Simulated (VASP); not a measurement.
Ru4Cl: relaxation of the atoms with PBE

Ru4Cl, a slab with vacuum:

```
CELL_PARAMETERS angstrom
2.71980 0.00000 0.00000
-1.35990 2.35541 0.00000
0.00000 0.00000 21.86634
ATOMIC_POSITIONS crystal
Ru 0.66667 0.33333 0.18293
Ru 0.33333 0.66667 0.28118
Ru 0.66667 0.33333 0.37908
Ru 0.33333 0.66667 0.47408
Cl 0.66667 0.83333 0.57824
```

```json
{"Program": "VASP 6.6.1", "Task": "relaxation of the atoms", "Functional": "PBE", "Potentials or basis": "VASP PAW PBE potentials, release 64 (Ru_pv, Cl)", "Cutoff": "520 eV", "k mesh": "12 × 12 × 1", "Occupations": "gaussian, width 0.1 eV", "Spin": "no spin polarisation", "Dipole correction": "yes", "Atoms held fixed (from 0)": "[0, 1, 2, 3]", "Further INCAR settings": "ALGO = Normal; EDIFF = 1e-07; IBRION = 2; EDIFFG = -0.025; NSW = 36", "Atoms held along some axes (from 0)": "atom 4 along a and b"}
```

The energy gained by relaxing is 0.0 meV/atom, the ionic steps are 2 and the band gap on the k mesh is zero (an odd number of electrons rules out a gap without spin polarisation).

Final structure:
```
CELL_PARAMETERS angstrom
2.71980 0.00000 0.00000
-1.35990 2.35541 0.00000
0.00000 0.00000 21.86634
ATOMIC_POSITIONS crystal
Ru 0.66667 0.33333 0.18293
Ru 0.33333 0.66667 0.28118
Ru 0.66667 0.33333 0.37908
Ru 0.33333 0.66667 0.47408
Cl 0.66667 0.83333 0.57817
```

Levels at points of the mesh, in eV from the Fermi level:
| k point | band 27 | band 28 | band 29 | band 30 | band 31 | band 32 | band 33 | band 34 | band 35 | band 36 |
| --- | --- | --- | --- | --- | --- | --- | --- | --- | --- | --- |
| (0.00, 0.00, 0.00) | -1.89 | -1.89 | -1.12 | -0.93 | -0.89 | 0.02 | 0.07 | 0.74 | 0.79 | 0.84 |
| (0.50, 0.00, 0.00) | -0.90 | -0.89 | 0.26 | 0.64 | 1.21 | 1.37 | 1.39 | 1.58 | 1.81 | 2.03 |
| (0.00, 0.50, 0.00) | -0.91 | -0.42 | 0.08 | 0.25 | 1.28 | 1.38 | 1.47 | 1.58 | 1.80 | 2.03 |

It took 3.3 min on 4 MPI ranks on Intel(R) Xeon(R) Platinum 8259CL CPU @ 2.50GHz (Skylake/Cascade Lake), with other jobs on the host, peak memory 0.37 GiB a rank.
